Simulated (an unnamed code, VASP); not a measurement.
**One calculation of In2O3, two programs**

File INCAR:

```
SYSTEM = In2O3
PREC = Accurate
ENCUT = 600
EDIFF = 1E-7
ISMEAR = -1
SIGMA = 0.05
LREAL = .False.
LASPH = .True.
NELM = 120
ALGO = Normal
ISIF = 3
LWAVE = .False.
LCHARG = .False.
GGA = PE
IVDW = 13
IBRION = 2
NSW = 60
EDIFFG = -0.01
GGA_COMPAT = .False.
NELMIN = 4
```

KPOINTS

```
regular mesh
0
Gamma
  6 6 6
  0 0 0
```

Contents of POSCAR:

```
In2O3
1.0
    2.7435000000      1.5839604635      4.8366666667
   -2.7435000000      1.5839604635      4.8366666667
    0.0000000000     -3.1679209270      4.8366666667
In O
4 6
Direct
    0.8573100000      0.8573100000      0.8573100000
    0.6426900000      0.6426900000      0.6426900000
    0.1426900000      0.1426900000      0.1426900000
    0.3573100000      0.3573100000      0.3573100000
    0.0480000000      0.7500000000      0.4520000000
    0.7500000000      0.4520000000      0.0480000000
    0.4520000000      0.0480000000      0.7500000000
    0.9520000000      0.2500000000      0.5480000000
    0.2500000000      0.5480000000      0.9520000000
    0.5480000000      0.9520000000      0.2500000000
```

The input input.yaml:

```yaml
crystal:
  lattice:
    - [2.7435, 1.5839604635, 4.8366666667]
    - [-2.7435, 1.5839604635, 4.8366666667]
    - [0.0, -3.167920927, 4.8366666667]
  atoms:
    - { symbol: In, position: [0.85731, 0.85731, 0.85731] }
    - { symbol: In, position: [0.64269, 0.64269, 0.64269] }
    - { symbol: In, position: [0.14269, 0.14269, 0.14269] }
    - { symbol: In, position: [0.35731, 0.35731, 0.35731] }
    - { symbol: O, position: [0.048, 0.75, 0.452] }
    - { symbol: O, position: [0.75, 0.452, 0.048] }
    - { symbol: O, position: [0.452, 0.048, 0.75] }
    - { symbol: O, position: [0.952, 0.25, 0.548] }
    - { symbol: O, position: [0.25, 0.548, 0.952] }
    - { symbol: O, position: [0.548, 0.952, 0.25] }
hamiltonian:
  xc: pbe
  pseudopotentials: { kind: paw }
  dispersion: d4
kpoints:
  mp_grid: { grid: [6, 6, 6] }
scf:
  occupations: { method: fermi_dirac, width: 0.05 }
output:
  forces: true
  stress: true
  eigenvalues: true
  write_density: true
  write_potential: true
  elf: true
  volumetric_format: npy
relax:
  f_tol: 0.01
  max_steps: 40
  cell: { stress_tol: 0.05 }
```

Alike in both runs: task relaxation of cell and atoms; functional PBE; dispersion D4; k mesh 6 × 6 × 6; occupations fermi-dirac, width 0.05 eV; no spin polarisation.

```csv
,VASP,unnamed code
version,VASP 6.6.1,unnamed code
potentials or method,"VASP PAW PBE potentials, release 64 (In_d, O)",unnamed-code PAW
plane-wave cutoff (eV),600,420
valence electrons in the cell,88,88
```

The unnamed code gave:

- gap on the k mesh at the Fermi level, each at its own relaxed structure (eV): 1.10
- relaxed volume (Å³/atom): 12.97
- relaxed length of the cell vector where the two differ most in proportion (Å): 5.827

Estimate VASP's values.

gap on the k mesh at the Fermi level, each at its own relaxed structure (eV): 1.08; relaxed volume (Å³/atom): 12.99; relaxed length of the cell vector where the two differ most in proportion (Å): 5.832.

Noted on the unnamed code's run: the plane-wave basis is chosen anew once the cell has moved, so the energies of steps on either side of that aren't comparable.

Run times:

- unnamed code: 41 s of wall time on 4 threads of an Arm Neoverse V1, started by `dft run input.yaml --threads 4 --pin off --max-ram 11264MiB --backend cpu --events-out ev --progress --plain --runs-dir out`.

Each run was timed once on a shared host, so it is rough. The unnamed code's time covers its whole relaxation, of 8 steps. The unnamed code was a development build. These times show the scale of the cost.
